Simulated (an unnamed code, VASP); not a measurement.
S in VASP and in the unnamed code

```
S
1.0
     0.00000    2.09407    2.04421
     2.09407    0.00000    2.04421
     2.09407    2.09407    0.00000
S
1
Direct
  0.00000 0.00000 0.00000
```

Change from the starting cell: strain +0.050 along x and y, +0.025 along z, atoms carried along.

Alike in both runs: task single point; functional PBEsol; k mesh 20 × 20 × 20; occupations gaussian, width 0.15 eV; no spin polarisation.

```csv
,VASP,unnamed code
version,VASP 6.6.1,unnamed code
potentials or method,"VASP PAW PBE potentials, release 64 (S)","scalar-relativistic, plane waves, PAW"
plane-wave cutoff (eV),520,420
valence electrons in the cell,6,6
```

```csv
,VASP,unnamed code,unnamed code less VASP
gap on the k mesh at the Fermi level (eV),none,none,-
pressure (GPa),-11.9,-11.9,-0.01
"traceless stress, the component that is largest in VASP (GPa)",-1.19,-1.19,-0.003
```

VASP's potentials were made for PBE, not for PBEsol. A gap of «none» marks a metal or a gap that the smearing closes.
